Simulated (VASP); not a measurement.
Write the native input for VASP 6.6.1 that does the following.

| Item | Value |
| --- | --- |
| Task | single point |
| Functional | r2SCAN |
| Potentials or basis | VASP PAW PBE potentials, release 64 (Pb_d, S, Se) |
| Cutoff | 440 eV |
| k mesh | 6 × 6 × 1 |
| Occupations | fermi-dirac, width 0.02 eV |
| Spin | no spin polarisation |
| Dipole correction | yes |
| Further INCAR settings | ALGO = Normal; EDIFF = 1e-06; NBANDS = 20 |

System: PbSeS, a slab with vacuum.

```
Pb S Se
1.0
     3.80244    0.00000    0.00000
    -1.90122    3.29301    0.00000
     0.00000    0.00000   30.60343
Pb S Se
1 1 1
Cartesian
  0.0000 2.1953 9.0700
  1.9012 1.0977 10.6957
  1.9012 1.0977 7.2343
```

These files were run (other wordings do the same):

POSCAR

```
PbSeS
1.0
    3.8024360580      0.0000000000      0.0000000000
   -1.9012180290      3.2930062225      0.0000000000
    0.0000000000      0.0000000000     30.6034323592
Pb S Se
1 1 1
Direct
    0.3333333333      0.6666666667      0.2963727178
    0.6666666667      0.3333333333      0.3494937868
    0.6666666667      0.3333333333      0.2363874754
```

INCAR.step1

```
SYSTEM = PbSeS
ALGO = Normal ; DIPOL = 0.5 0.5 0.294
EDIFF = 1E-5 ; ENCUT = 440
GGA = PE ; GGA_COMPAT = .False.
IDIPOL = 3 ; ISMEAR = -1
LASPH = .True. ; LCHARG = .False.
LDIPOL = .True. ; LREAL = .False.
LWAVE = .True. ; NBANDS = 20
NELM = 120 ; NELMDL = -8
PREC = Accurate ; SIGMA = 0.02
```

INCAR.step2

```
SYSTEM = PbSeS
ALGO = Normal ; DIPOL = 0.5 0.5 0.294
EDIFF = 1E-6 ; ENCUT = 440
GGA_COMPAT = .False. ; IDIPOL = 3
ISIF = 2 ; ISMEAR = -1
ISTART = 1 ; LASPH = .True.
LCHARG = .True. ; LDIPOL = .True.
LELF = .True. ; LMIXTAU = .True.
LREAL = .False. ; LVACPOTAV = .True.
LVHAR = .True. ; LWAVE = .False.
METAGGA = R2SCAN ; NBANDS = 20
NELM = 120 ; PREC = Accurate
SIGMA = 0.02
```

KPOINTS

```
k-points
0
Gamma
  6 6 1
  0 0 0
```

Potentials or basis: VASP PAW PBE potentials, release 64 (Pb_d, S, Se).

Launch:

```console
$ cat potpaw_PBE.64/Pb_d/POTCAR potpaw_PBE.64/S/POTCAR potpaw_PBE.64/Se/POTCAR > POTCAR
$ cp INCAR.step1 INCAR
$ mpirun -np 1 vasp_std > vasp.out
$ cp INCAR.step2 INCAR
$ mpirun -np 1 vasp_std > vasp.out
```

Results of the run:

| Property | Result |
| --- | --- |
| Largest force | 0.167 eV/Å |
| Band gap on the k mesh | zero (bands 13 and 14 overlap by 0.20 eV) |
| Work function of the upper face | 6.61 eV |
| Work function of the lower face | 6.25 eV |

Caveat: the PAW data sets were made with another functional, which shifts forces and pressure a little; spin-orbit coupling is left out, which moves the levels of the heavy elements.

Run time: 6.9 min on 1 thread of Intel Xeon 8481C, with other jobs on the host, peak memory 0.47 GiB.
